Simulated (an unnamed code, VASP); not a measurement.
# One calculation of CdMo, two programs

```
Cd Mo
1.0
     2.76094    0.00000    0.00000
     0.00000    2.76094    0.00000
     0.00000    0.00000    4.63416
Cd Mo
1 1
Direct
  0.50000 0.50000 0.50000
  0.00000 0.00000 0.00000
```

Alike in both runs: functional PBE; k mesh 20 × 20 × 12; occupations gaussian, width 0.1 eV; no spin polarisation.

The unnamed code relaxed the structure, and its values are those at the end. VASP's run is a single point on that final structure, the one shown.

|  | VASP | unnamed code |
| --- | --- | --- |
| version | VASP 6.6.1 | unnamed code |
| potentials or method | VASP PAW PBE potentials, release 64 (Cd, Mo_sv) | scalar-relativistic, plane waves, PAW |
| plane-wave cutoff (eV) | 520 | 420 |
| valence electrons in the cell | 26 | 34 |

```tsv
	VASP	unnamed code	unnamed code less VASP
gap on the k mesh at the Fermi level (eV)	none	none	-
pressure (GPa)	0.8	0.0	-0.78
```

A gap of «none» marks a metal or a gap that the smearing closes. VASP's potentials hold 26 valence electrons a cell and the unnamed code's 34, so a difference there can come from the potentials and not from the codes.

Cost of the runs:

|  | unnamed code | VASP |
| --- | --- | --- |
| wall time | 110 s | not given |
| run on | 1 thread | 1 core |
| processor | Arm Neoverse V1 | virtual AMD Turin |
| launch command | `dft run input.yaml --threads 1 --pin off --max-ram 2560MiB --backend cpu --events-out ev --progress --plain --runs-dir out` | `mpirun -np 1 vasp_std > vasp.out` |

Each run was timed once on a shared host, so it is rough. The unnamed code's time covers its whole relaxation, of 6 steps. The unnamed code was a development build. These times show the scale of the cost.
